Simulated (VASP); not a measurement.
Write the native input for VASP 6.6.1 that does the following.

```
Task                   : single point
Functional             : LDA
Potentials or basis    : VASP PAW LDA potentials, release 64 (Nb_sv)
Cutoff                 : 520 eV
k mesh                 : 22 × 22 × 22
Occupations            : gaussian, width 0.15 eV
Spin                   : no spin polarisation
Dipole correction      : no
Further INCAR settings : ALGO = Fast; EDIFF = 1e-07; NBANDS = 12
```

The structure of Nb lies in POSCAR:

```
Nb
1.0
   -1.7565774241      1.7565774241      1.4930908105
    1.7565774241     -1.7565774241      1.4930908105
    1.7565774241      1.7565774241     -1.4930908105
Nb
1
Direct
    0.0000000000      0.0000000000      0.0000000000
```

This cell differs from its parent crystal: ratio of the length along z to the lengths across it x 0.85, volume and fractional coordinates fixed.

The input as run:

INCAR

```
SYSTEM = Nb
ALGO = Fast
EDIFF = 1E-7
ENCUT = 520
ISIF = 2
ISMEAR = 0
LASPH = .TRUE.
LCHARG = .FALSE.
LREAL = .FALSE.
LWAVE = .FALSE.
NBANDS = 12
NELM = 100
PREC = Accurate
SIGMA = 0.15
```

KPOINTS

```
k-points
0
G
  22 22 22
  0 0 0
```

Potentials or basis: VASP PAW LDA potentials, release 64 (Nb_sv).

Run with:

```bash
$ cat potpaw_LDA.64/Nb_sv/POTCAR > POTCAR
$ mpirun -np 1 vasp_std > vasp.out
```

Results of the run:

- Pressure: -10.1 GPa
- Band gap on the k mesh: zero (an odd number of electrons rules out a gap without spin polarisation)

Caveat: the stress differs along the axes, from -15 to 0 GPa.

Run time: 2.7 min on 1 thread of Intel(R) Xeon(R) 6975P-C (Granite Rapids) (shared host), peak memory 0.28 GiB.
